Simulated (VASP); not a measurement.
Here is a VASP 6.6.1 calculation.

INCAR

```
PREC = Accurate
ENCUT = 520
EDIFF = 1E-7
ISMEAR = 0
SIGMA = 0.1
LREAL = F
LASPH = T
NELM = 150
ALGO = Normal
ISIF = 2
LWAVE = F
LCHARG = F
ISPIN = 2
MAGMOM = 0.2 0.2 0.2 0.2 0.2 0.2
LORBIT = 11
GGA = PE
NBANDS = 24
```

The input KPOINTS:

```
Automatic mesh
0
Gamma
  14 14 14
```

POSCAR

```
BC2
1.0
   -1.9291600169      1.9291600169      2.4854953361
    1.9291600169     -1.9291600169      2.4854953361
    1.9291600169      1.9291600169     -2.4854953361
B C
2 4
Direct
    0.2500000000      0.2500000000      0.0000000000
    0.7500000000      0.7500000000      0.0000000000
    0.6331610057      0.1331610057      0.7663220115
    0.1331610057      0.3668389943      0.5000000000
    0.3668389943      0.8668389943      0.2336779885
    0.8668389943      0.6331610057      0.5000000000
```

Potentials or basis: VASP PAW PBE potentials, release 64 (B, C).

Launch:

```bash
$ cat potpaw_PBE.64/B/POTCAR potpaw_PBE.64/C/POTCAR > POTCAR
$ mpirun -np 1 vasp_std > vasp.out
```

Problem. Estimate the pressure.

Solution. 0.3 GPa.

Problem. What does it give for the largest force?

Solution. 0.045 eV/Å.

Stress tensor (GPa, compression positive):
```
0.39 0.00 0.00
0.00 0.39 0.00
0.00 0.00 0.12
```

The PBE single point behind this (6 atoms in its input) took 11 min on one MPI rank of Intel Xeon 8259CL. The host was shared with other jobs.
